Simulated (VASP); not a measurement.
# MoSe2 in VASP: notebook

Runs on MoSe2. Level: PBE+D3(BJ). Tasks: single point.

Everything below comes from runs of VASP 6.6.1. Logs are shortened: lines on timing, memory, paths and dates and some standing lists are left out, and cuts for length are marked.

**1. The cell of the first run**

The cell holds a slab with vacuum, 6 atoms: a = 3.234 Å, b = 3.234 Å, c = 24.444 Å, α = 90.00°, β = 90.00°, γ = 120.00°.

**2. Single point, PBE+D3(BJ)**

INCAR

```
PREC = Accurate
ENCUT = 400
EDIFF = 1E-6
ISMEAR = 0
SIGMA = 0.1
LREAL = False
LASPH = True
NELM = 120
ALGO = Normal
ISIF = 2
LWAVE = False
LCHARG = True
LDIPOL = True
IDIPOL = 3
DIPOL = 0.5 0.5 0.408
GGA = PE
IVDW = 12
LELF = True
LVHAR = True
LVACPOTAV = True
NBANDS = 35
GGA_COMPAT = False
NELMDL = -8
```

KPOINTS

```
regular mesh
0
Gamma
  12 12 1
```

POSCAR

```
MoSe2
1.0
    3.2339993172      0.0000000000      0.0000000000
   -1.6169996586      2.8007255645      0.0000000000
    0.0000000000      0.0000000000     24.4440464976
Mo Se
2 4
Direct
    0.0000000000      0.0000000000      0.2551137196
    1.0000000000      1.0000000000      0.5612014719
    0.3333333333      0.6666666667      0.3261335332
    0.6666666667      0.3333333333      0.1840939061
    0.6666666667      0.3333333333      0.6322212854
    0.3333333333      0.6666666667      0.4901816583
```

Potentials or basis: VASP PAW PBE potentials, release 64 (Mo_sv, Se).

Command:

```sh
> cat potpaw_PBE.64/Mo_sv/POTCAR potpaw_PBE.64/Se/POTCAR > POTCAR
> mpirun -np 1 vasp_std > vasp.out
```

OUTCAR:

```text
PREC = Accurate
   ENCUT = 400
   EDIFF = 1E-6
   ISMEAR = 0
   LREAL = False
   LASPH = True
   NELM = 120
   ISIF = 2
   GGA = PE
   IVDW = 12
   NELMDL = -8
 IVDW          = 12

 ion  position               nearest neighbor table
   1  0.000  0.000  0.255-   4 2.55   4 2.55   4 2.55   3 2.55   3 2.55   3 2.55
   2  0.000  0.000  0.561-   5 2.55   5 2.55   5 2.55   6 2.55   6 2.55   6 2.55
   3  0.333  0.667  0.326-   1 2.55   1 2.55   1 2.55
   4  0.667  0.333  0.184-   1 2.55   1 2.55   1 2.55
   5  0.667  0.333  0.632-   2 2.55   2 2.55   2 2.55
   6  0.333  0.667  0.490-   2 2.55   2 2.55   2 2.55

  LATTYP: Found a hexagonal cell.
 ALAT       =     3.2339993172
 C/A-ratio  =     7.5584575320

  Lattice vectors:

 A1 = (   3.2339993172,   0.0000000000,   0.0000000000)
 A2 = (  -1.6169996586,   2.8007255645,   0.0000000000)
 A3 = (   0.0000000000,   0.0000000000,  24.4440464976)

Analysis of symmetry for initial positions (statically):
=====================================================================
 Subroutine PRICEL returns:
 Original cell was already a primitive cell.

 Routine SETGRP: Setting up the symmetry group for a
 hexagonal supercell.

 Subroutine GETGRP returns: Found 12 space group operations
 (whereof  6 operations were pure point group operations)
 out of a pool of 24 trial point group operations.

The static configuration has the point symmetry C_3v.
 The point group associated with its full space group is D_3h.

Analysis of symmetry for dynamics (positions and initial velocities):
=====================================================================
 Subroutine PRICEL returns:
 Original cell was already a primitive cell.

 Routine SETGRP: Setting up the symmetry group for a
 hexagonal supercell.

 Subroutine GETGRP returns: Found 12 space group operations
 (whereof  6 operations were pure point group operations)
 out of a pool of 24 trial point group operations.

The dynamic configuration has the point symmetry C_3v.
 The point group associated with its full space group is D_3h.

 Subroutine INISYM returns: Found 12 space group operations
 (whereof  6 operations are pure point group operations),
 and found     1 'primitive' translations

----------------------------------------------------------------------------------------

                                     Primitive cell

  volume of cell :     221.4030

  direct lattice vectors                    reciprocal lattice vectors
     3.233999317  0.000000000  0.000000000     0.309214660  0.178525167  0.000000000
    -1.616999659  2.800725564  0.000000000     0.000000000  0.357050335  0.000000000
     0.000000000  0.000000000 24.444046498     0.000000000  0.000000000  0.040909757

  length of vectors
     3.233999317  3.233999317 24.444046498     0.357050335  0.357050335  0.040909757

  position of ions in fractional coordinates (direct lattice)
     0.000000000  0.000000000  0.255113720
     0.000000000  0.000000000  0.561201472
     0.333333333  0.666666667  0.326133533
     0.666666667  0.333333333  0.184093906
     0.666666667  0.333333333  0.632221285
     0.333333333  0.666666667  0.490181658

  ion indices of the primitive-cell ions
   primitive index   ion index
                 1           1
                 2           2
                 3           3
                 4           4
                 5           5
                 6           6

----------------------------------------------------------------------------------------

 KPOINTS: regular mesh

Automatic generation of k-mesh.
 Grid dimensions read from file:
 generate k-points for:   12   12    1

 Generating k-lattice:

  Cartesian coordinates                     Fractional coordinates (reciprocal lattice)
     0.025767888  0.014877097  0.000000000     0.083333333 -0.000000000  0.000000000
     0.000000000  0.029754195  0.000000000     0.000000000  0.083333333  0.000000000
     0.000000000  0.000000000  0.040909757     0.000000000  0.000000000  1.000000000

  Length of vectors
     0.029754195  0.029754195  0.040909757

  Shift w.r.t. Gamma in fractional coordinates (k-lattice)
     0.000000000  0.000000000  0.000000000

 Subroutine IBZKPT returns following result:
 ===========================================

 Found     19 irreducible k-points:

 Following reciprocal coordinates:
            Coordinates               Weight
  0.000000  0.000000  0.000000      1.000000
  0.083333  0.000000  0.000000      6.000000
  0.166667  0.000000  0.000000      6.000000
  0.250000  0.000000  0.000000      6.000000
  0.333333  0.000000  0.000000      6.000000
  0.416667  0.000000  0.000000      6.000000
[... 11 lines left out ...]
  0.333333  0.250000  0.000000     12.000000
  0.333333  0.333333  0.000000      2.000000
   k-points           NKPTS =     19   k-points in BZ     NKDIM =     19   number of bands    NBANDS=     35
   number of dos      NEDOS =    301   number of ions     NIONS =      6
   total plane-waves  NPLWV =  92160
   dimension x,y,z NGX =    24 NGY =   24 NGZ =  160
   dimension x,y,z NGXF=    48 NGYF=   48 NGZF=  320
   ions per type =               2   4
   NGX,Y,Z   is equivalent  to a cutoff of  12.34, 12.34, 10.88 a.u.
   NGXF,Y,Z  is equivalent  to a cutoff of  24.67, 24.67, 21.76 a.u.
 SYSTEM =  unknown system
   PREC   = accura    normal or accurate (medium, high low for compatibility)
   ISTART =      0    job   : 0-new  1-cont  2-samecut
   ICHARG =      2    charge: 1-file 2-atom 10-const
   ISPIN  =      1    spin polarized calculation?
   LNONCOLLINEAR =      F non collinear calculations
   LSORBIT =      F    spin-orbit coupling
   LASPH  =      T    aspherical Exc in radial PAW
   ENCUT  =  400.0 eV  29.40 Ry    5.42 a.u.   5.27  5.27 39.86*2*pi/ulx,y,z
   NELM   =    120;   NELMIN=  2; NELMDL= -8     # of ELM steps
   EDIFF  = 0.1E-05   stopping-criterion for ELM
   LREAL  =      F    real-space projection
   EDIFFG = 0.1E-04   stopping-criterion for IOM
   NSW    =      0    number of steps for IOM
   IBRION =     -1    ionic relax: 0-MD 1-quasi-New 2-CG
   NFREE  =      0    steps in history (QN), initial steepest desc. (CG)
   ISIF   =      2    stress and relaxation
   ISYM   =      2    0-nonsym 1-usesym 2-fastsym
   POTIM  = 0.5000    time-step for ionic-motion
   TEBEG  =    0.0;   TEEND  =   0.0 temperature during run
   PSTRESS=    0.0 pullay stress
   NELECT =      52.0000    total number of electrons
   NUPDOWN=      -1.0000    fix difference up-down
   EMIN   =  10.00;   EMAX   =-10.00  energy-range for DOS
   EFERMI =   0.00;   METHOD = LEGACY
   ISMEAR =     0;   SIGMA  =   0.10  broadening in eV -4-tet -1-fermi 0-gaus
   EFERMI_NEDOS =   21; number of points for ismear=-14 and -15
   IALGO  =     38    algorithm
   IMIX   =      4    mixing-type and parameters
     AMIX     =   0.40;   BMIX     =  1.00
     AMIX_MAG =   1.60;   BMIX_MAG =  1.00
  volume/ion in A,a.u.               =      36.90       249.02
  Fermi-wavevector in a.u.,A,eV,Ry     =   1.010062  1.908741 13.881011  1.020225
  Thomas-Fermi vector in A             =   2.143028
   LORBIT       =      0    0 simple, 1 ext, 2 COOP (PROOUT), +10 PAW based schemes
   GGA     = PE    functional components
   LHFCALC =     F    Hartree Fock is set to
   AEXX    =    0.0000 exact exchange contribution
   IVDW    =    12    specifies the selected vdW correction
   LEPSILON=     F    determine dielectric tensor
   LRPA    =     F    only Hartree local field effects (RPA)
 non-spin polarized calculation
 Gauss-broadening in eV      SIGMA  =   0.10
  energy-cutoff  :      400.00
  volume of cell :      221.40
 maximum number of plane-waves:      4053
 NGX is ok and might be reduce to    24
   NGX = 11   NGY = 11   NGZ = 79

 dipolmoment           0.000000      0.000000      0.000038 electrons x Angstroem

 number of electron      51.9999991 magnetization

 dipolmoment           0.000000      0.000000     -0.000004 electrons x Angstroem

 Free energy of the ion-electron system (eV)
  ---------------------------------------------------
  ext. energy  EPLUGINS =         0.00000000
  ---------------------------------------------------
  free energy    TOTEN  =       -38.52304052 eV

  energy without entropy =      -38.50963032  energy(sigma->0) =      -38.51633542

 E-fermi :   1.6731     XC(G=0):  -6.3773

 val. band max:        1.5570157029   @ k =   0.3333   0.2500   0.0000
 cond. band min:       1.6824009470   @ k =   0.2500   0.2500   0.0000
 fundamental gap:      0.1253852441
 Fermi energy:         1.6731005586

 k-point     1 :       0.0000    0.0000    0.0000
  band No.  band energies     occupation
      1     -59.8904      2.00000
      2     -59.8904      2.00000
      3     -34.0151      2.00000
      4     -34.0149      2.00000
      5     -33.8655      2.00000
      6     -33.8655      2.00000
[... 27 lines left out ...]
     34       5.0738      0.00000
     35       5.5828      0.00000

 k-point     2 :       0.0833    0.0000    0.0000
  band No.  band energies     occupation
      1     -59.8884      2.00000
      2     -59.8884      2.00000
      3     -34.0108      2.00000
      4     -34.0107      2.00000
      5     -33.8867      2.00000
      6     -33.8867      2.00000
[... 27 lines left out ...]
     34       4.9857      0.00000
     35       5.7551      0.00000

 k-point     3 :       0.1667    0.0000    0.0000
  band No.  band energies     occupation
      1     -59.8829      2.00000
      2     -59.8829      2.00000
      3     -33.9993      2.00000
      4     -33.9992      2.00000
      5     -33.9436      2.00000
      6     -33.9436      2.00000
[... 27 lines left out ...]
     34       4.8570      0.00000
     35       6.1779      0.00000

 k-point     4 :       0.2500    0.0000    0.0000
  band No.  band energies     occupation
      1     -59.8754      2.00000
      2     -59.8754      2.00000
      3     -34.0204      2.00000
      4     -34.0204      2.00000
      5     -33.9830      2.00000
      6     -33.9829      2.00000
[... 27 lines left out ...]
     34       4.8395      0.00000
     35       6.8007      0.00000

 k-point     5 :       0.3333    0.0000    0.0000
  band No.  band energies     occupation
      1     -59.8679      2.00000
      2     -59.8679      2.00000
      3     -34.0961      2.00000
      4     -34.0961      2.00000
      5     -33.9671      2.00000
      6     -33.9671      2.00000
[... 448 lines left out ...]
 k-point    17 :       0.2500    0.2500    0.0000
  band No.  band energies     occupation
      1     -59.8604      2.00000
      2     -59.8604      2.00000
      3     -34.1132      2.00000
      4     -34.1132      2.00000
      5     -33.9966      2.00000
      6     -33.9966      2.00000
[... 27 lines left out ...]
     34       5.4668      0.00000
     35       7.8044      0.00000

 k-point    18 :       0.3333    0.2500    0.0000
  band No.  band energies     occupation
      1     -59.8576      2.00000
      2     -59.8576      2.00000
      3     -34.1158      2.00000
      4     -34.1158      2.00000
      5     -34.0281      2.00000
      6     -34.0281      2.00000
[... 27 lines left out ...]
     34       5.3121      0.00000
     35       7.4344      0.00000

 k-point    19 :       0.3333    0.3333    0.0000
  band No.  band energies     occupation
      1     -59.8566      2.00000
      2     -59.8566      2.00000
      3     -34.0784      2.00000
      4     -34.0784      2.00000
      5     -34.0783      2.00000
      6     -34.0783      2.00000
[... 27 lines left out ...]
     34       4.7923      0.00000
     35       7.2577      0.00000

------------------------ aborting loop because EDIFF is reached ----------------------------------------

 Edisp (eV)   -2.32526

 E8    (eV) :    -1.0366

  FORCE on cell =-STRESS in cart. coord.  units (eV):
  Direction    XX          YY          ZZ          XY          YZ          ZX
  --------------------------------------------------------------------------------------
  -------------------------------------------------------------------------------------
  Total      -0.16670    -0.16670    -0.61496     0.00000     0.00000     0.00000
  in kB      -1.20633    -1.20633    -4.45011     0.00000     0.00000     0.00000
  external pressure =       -2.29 kB  Pullay stress =        0.00 kB

 VOLUME and BASIS-vectors are now :
 -----------------------------------------------------------------------------
  energy-cutoff  :      400.00
  volume of cell :      221.40
      direct lattice vectors                 reciprocal lattice vectors
     3.233999317  0.000000000  0.000000000     0.309214660  0.178525167  0.000000000
    -1.616999659  2.800725564  0.000000000     0.000000000  0.357050335  0.000000000
     0.000000000  0.000000000 24.444046498     0.000000000  0.000000000  0.040909757

 POSITION                                       TOTAL-FORCE (eV/Angst)
 -----------------------------------------------------------------------------------
      0.00000      0.00000      6.23601         0.000000     -0.000000      0.020971
      0.00000      0.00000     13.71803         0.000000     -0.000000     -0.020971
     -0.00000      1.86715      7.97202        -0.000000      0.000000      0.101252
      1.61700      0.93358      4.50000         0.000000     -0.000000     -0.019789
      1.61700      0.93358     15.45405         0.000000     -0.000000      0.019789
     -0.00000      1.86715     11.98202        -0.000000      0.000000     -0.101252
 -----------------------------------------------------------------------------------
    total drift:                                0.000000      0.000000     -0.000174

  FREE ENERGIE OF THE ION-ELECTRON SYSTEM (eV)
  ---------------------------------------------------
  free  energy   TOTEN  =       -40.8483010696 eV

  energy  without entropy=      -40.8348908676  energy(sigma->0) =      -40.84159597

 vacuum level on the upper side and lower side of the slab         6.234         6.234
```

Wall time 2.8 min (1 thread of Intel Xeon (Emerald Rapids), shared host); peak memory 0.33 GiB.

What came out:

```
Free energy                : -40.8483 eV
Largest force              : 0.101 eV/Å
Band gap on the k mesh     : zero (bands 26 and 27 overlap by 0.23 eV)
Dispersion energy per atom : -0.388 eV
```

Forces in eV/Å, atoms in the order of the input:
```
Mo   0.000  0.000  0.021
Mo   0.000  0.000 -0.021
Se   0.000  0.000  0.101
Se   0.000  0.000 -0.020
Se   0.000  0.000  0.020
Se   0.000  0.000 -0.101
```

Levels at points of the mesh, in eV from the Fermi level:
| k point | band 24 | band 25 | band 26 | band 27 | band 28 | band 29 |
| --- | --- | --- | --- | --- | --- | --- |
| (0.00, 0.00, 0.00) | -0.69 | -0.69 | -0.69 | 0.71 | 0.71 | 0.73 |
| (0.50, 0.00, 0.00) | -2.16 | -1.02 | -0.99 | 1.20 | 1.20 | 1.50 |

**3. Single point, PBE+D3(BJ)**

INCAR

```
PREC     = Accurate       # precision mode
ENCUT    = 400            # plane-wave cutoff, eV
EDIFF    = 1E-6           # SCF threshold, eV
ISMEAR   = 0              # smearing method
SIGMA    = 0.1            # smearing width, eV
LREAL    = False          # projectors in reciprocal space
LASPH    = True           # aspherical terms in the spheres
NELM     = 120            # most SCF steps
ALGO     = Normal         # electronic algorithm
ISIF     = 2              # what is computed and relaxed
LWAVE    = False          # write WAVECAR
LCHARG   = False          # write CHGCAR
LDIPOL   = True         
IDIPOL   = 3            
DIPOL    = 0.5 0.5 0.400
GGA      = PE             # functional
IVDW     = 12             # dispersion correction
NBANDS   = 35             # bands
GGA_COMPAT= False        
NELMDL   = -8
```

KPOINTS is that of step 2.

POSCAR

```
MoSe2
1.0
    3.2339993172      0.0000000000      0.0000000000
   -1.6169996586      2.8007255645      0.0000000000
    0.0000000000      0.0000000000     24.4440464976
Mo Se
2 4
Direct
    0.0000000000      0.0000000000      0.2551137196
    1.0000000000      1.0000000000      0.5448375691
    0.3333333333      0.6666666667      0.3261335332
    0.6666666667      0.3333333333      0.1840939061
    0.6666666667      0.3333333333      0.6158573827
    0.3333333333      0.6666666667      0.4738177556
```

Potentials or basis: VASP PAW PBE potentials, release 64 (Mo_sv, Se).

Command:

```sh
> cat potpaw_PBE.64/Mo_sv/POTCAR potpaw_PBE.64/Se/POTCAR > POTCAR
> mpirun -np 1 vasp_std > vasp.out
```

Wall time 3.9 min (1 thread of Intel Xeon 8481C, shared host); peak memory 0.32 GiB.

Results (log left out):

| Quantity | Value |
| --- | --- |
| Free energy | -40.8783 eV |
| Largest force | 0.023 eV/Å |
| Band gap on the k mesh | zero (bands 26 and 27 overlap by 0.22 eV) |
| Dispersion energy per atom | -0.398 eV |

Forces on the atoms (eV/Å):
```
Mo   0.000  0.000  0.010
Mo   0.000  0.000 -0.010
Se   0.000  0.000  0.023
Se   0.000  0.000 -0.006
Se   0.000  0.000  0.006
Se   0.000  0.000 -0.023
```

Levels at points of the mesh, in eV from the Fermi level:
```csv
k point,band 22,band 23,band 24,band 25,band 26,band 27,band 28,band 29,band 30,band 31
"(0.00, 0.00, 0.00)",-1.06,-0.68,-0.68,-0.68,-0.68,0.70,0.70,0.75,0.75,3.36
"(0.50, 0.00, 0.00)",-2.49,-2.28,-2.07,-1.03,-0.97,1.21,1.21,1.47,1.64,3.18
```

[end of part 1 of 2]

The gap in the log of VASP goes by the Fermi energy; the results here count the filled bands.